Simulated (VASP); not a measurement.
Here is a VASP 6.6.1 calculation.

Contents of INCAR:

```
SYSTEM = V2SiN2
PREC = Accurate ; ENCUT = 600
EDIFF = 1E-7 ; ISMEAR = 0
SIGMA = 0.1 ; LREAL = .FALSE.
LASPH = .TRUE. ; NELM = 150
ALGO = Normal ; ISIF = 3
LWAVE = .FALSE. ; LCHARG = .FALSE.
ISPIN = 2 ; MAGMOM = 2 -2 0 0 0
LORBIT = 11 ; LMAXMIX = 4
GGA = PE ; IBRION = 2
NSW = 90 ; EDIFFG = -0.04
```

File KPOINTS:

```
Automatic mesh
0
G
  4 4 8
  0 0 0
```

Contents of POSCAR:

```
V2SiN2
1.0
    2.8858852100     -4.6606433100      0.0000000000
    2.8858852100      4.6606433100      0.0000000000
    0.0000000000      0.0000000000      2.2837224600
V Si N
2 1 2
Direct
    0.6743082000      0.3256918000      0.0000000000
    0.3256918000      0.6743082000      0.0000000000
    0.0000000000      0.0000000000      0.0000000000
    0.8356256800      0.1643743200      0.0000000000
    0.1643743200      0.8356256800      0.0000000000
```

Potentials or basis: VASP PAW PBE potentials, release 64 (V_sv, Si, N).

Run with:

```sh
$ cat potpaw_PBE.64/V_sv/POTCAR potpaw_PBE.64/Si/POTCAR potpaw_PBE.64/N/POTCAR > POTCAR
$ mpirun -np 1 vasp_std > vasp.out
```

(1) What does it give for the relaxed volume?

(2) Estimate the band gap on the k mesh.

## Answers

(1) 12.15 Å³/atom.

(2) zero (filled and empty bands overlap).

Caveat: the moments typed at the start vanished in this run; a cell axis changed by over 15 % at a fixed basis, so the end point is rough.

Run time: the PBE cell relaxation behind this (5 atoms in its input) needed 82 min (wall time) on one MPI rank of AMD EPYC 7R13 (Zen 3). The host was shared with other jobs.
